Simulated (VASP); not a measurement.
Wanted: the native input for a VASP 6.6.1 run.

```yaml
Task: single point
Functional: PBE
Potentials_or_basis: VASP PAW PBE potentials, release 64 (Mn_pv, O)
Cutoff: 600 eV
k_mesh: 7 × 7 × 7
Occupations: fermi-dirac, width 0.05 eV
Spin: no spin polarisation
Dipole_correction: no
Further_INCAR_settings: ALGO = Normal; EDIFF = 1e-06; NBANDS = 16
```

The structure of MnO lies in POSCAR:

```
MnO
1.0
    0.0000000000      2.1029520000      2.1029520000
    2.1029520000      0.0000000000      2.1029520000
    2.1029520000      2.1029520000      0.0000000000
Mn O
1 1
Direct
    0.0000000000      0.0000000000      0.0000000000
    0.5000000000      0.5000000000      0.5000000000
```

The input as run:

INCAR

```
PREC = Accurate
ENCUT = 600
EDIFF = 1E-6
ISMEAR = -1
SIGMA = 0.05
LREAL = False
LASPH = True
NELM = 120
ALGO = Normal
ISIF = 2
LWAVE = False
LCHARG = False
GGA = PE
NBANDS = 16
GGA_COMPAT = False
```

KPOINTS

```
regular mesh
0
Gamma
  7 7 7
```

Potentials or basis: VASP PAW PBE potentials, release 64 (Mn_pv, O).

Command:

```bash
$ cat potpaw_PBE.64/Mn_pv/POTCAR potpaw_PBE.64/O/POTCAR > POTCAR
$ mpirun -np 1 vasp_std > vasp.out
```

It gave:

```yaml
Pressure: -14.6 GPa
```

Caveat: the k points lie up to 0.37 Å⁻¹ apart; an odd number of electrons without spin polarisation forces a metal; a magnetic or distorted state may lie lower; the run has no spin polarisation.

Wall time 3.2 s on 1 thread of Intel(R) Xeon(R) 6975P-C (Granite Rapids) (shared host), peak memory 0.13 GiB.
